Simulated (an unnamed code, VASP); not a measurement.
# One calculation of Hf5H, two programs

```
Hf H
1.0
     4.95641    0.00000    0.00000
    -2.47821    4.29238    0.00000
     0.00000    0.00000   21.13284
Hf H
5 1
Direct
  0.66667 0.33333 0.18928
  0.33333 0.66667 0.23715
  0.00000 0.00000 0.27634
  0.66667 0.33333 0.31643
  0.33333 0.66667 0.37065
  0.77778 0.77778 0.48895
```

Alike in both runs: task single point; functional PBE; dispersion D3(BJ); k mesh 6 × 6 × 1; occupations gaussian, width 0.1 eV; no spin polarisation.

```csv
,VASP,unnamed code
version,VASP 6.6.1,unnamed code
potentials or method,"VASP PAW PBE potentials, release 64 (Hf_pv, H)","scalar-relativistic, plane waves, PAW"
plane-wave cutoff (eV),520,420
valence electrons in the cell,51,131
```

```tsv
	VASP	unnamed code	unnamed code less VASP
gap on the k mesh at the Fermi level (eV)	none	none	-
rms of the force components (eV/Å)	0.542	0.554	+0.0120
```

Atom by atom the forces differ by 0.034 eV/Å (rms over components). A gap of «none» marks a metal or a gap that the smearing closes. VASP's potentials hold 51 valence electrons a cell and the unnamed code's 131, so a difference there can come from the potentials and not from the codes. The unnamed code's warnings: xc potential rough in thin density.

Spin-orbit coupling is off throughout.

How long it took:

- unnamed code: 76 s of wall time on 1 thread of an AMD EPYC 7R43 (Zen 3), started by `dft run input.yaml --threads 1 --pin off --max-ram 3072MiB --backend cpu --events-out ev --progress --plain --runs-dir out`.

Each run was timed once on a host shared with other jobs, which can slow it. A run may also have computed things that aren't shown. The unnamed code was a development build.
